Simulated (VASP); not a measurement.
Runs of VASP 6.6.1 on Lu. The structure is that of space group P6_3/mmc (No. 194), or close to it. The cells are those of the table. 

```csv
task,cell,k mesh,gap on the mesh (eV),pressure (GPa)
single point,"a = 3.623, b = 3.623, c = 11.611 Å, angles 90.0, 90.0, 120.0°, 4 atoms",12 × 12 × 4,none,-2.8
single point,"a = 3.532, b = 3.532, c = 11.317 Å, angles 90.0, 90.0, 120.0°, 4 atoms",12 × 12 × 4,none,0.1
single point,"a = 3.484, b = 3.484, c = 11.164 Å, angles 90.0, 90.0, 120.0°, 4 atoms",12 × 12 × 4,none,(a)
relaxation of cell and atoms,"relaxed from a = 3.468, b = 3.468, c = 11.327 Å, angles 90.0, 90.0, 120.0°, 4 atoms",10 × 10 × 3,none,0.0
```

Alike in all rows: level RPBE; potentials or basis VASP PAW PBE potentials, release 64 (Lu); no spin polarisation; cutoff (eV) 600; smearing fermi-dirac 0.1 eV.

**Question.** Estimate the missing entries.

**Answer.** (a) 1.9.

Caveats: the PAW data sets were made with another functional, which shifts forces and pressure a little; spin-orbit coupling is left out, which moves the levels of the heavy elements.

A k mesh can miss the band edges, and the runs leave out spin-orbit coupling on Lu.

A gap of «none» marks levels without a gap at the run's occupations.

Wall time of the runs with 4 atoms in the input: RPBE single point (3 runs), 10 to 15 min each on one MPI rank of Intel Xeon Platinum 8259CL (Skylake/Cascade Lake); RPBE cell relaxation, 52 min on one MPI rank of virtual AMD Turin. Launch command: `mpirun -np 1 vasp_std > vasp.out`. The times give a sense of scale, and aren't a controlled comparison. The hosts were shared with other jobs.
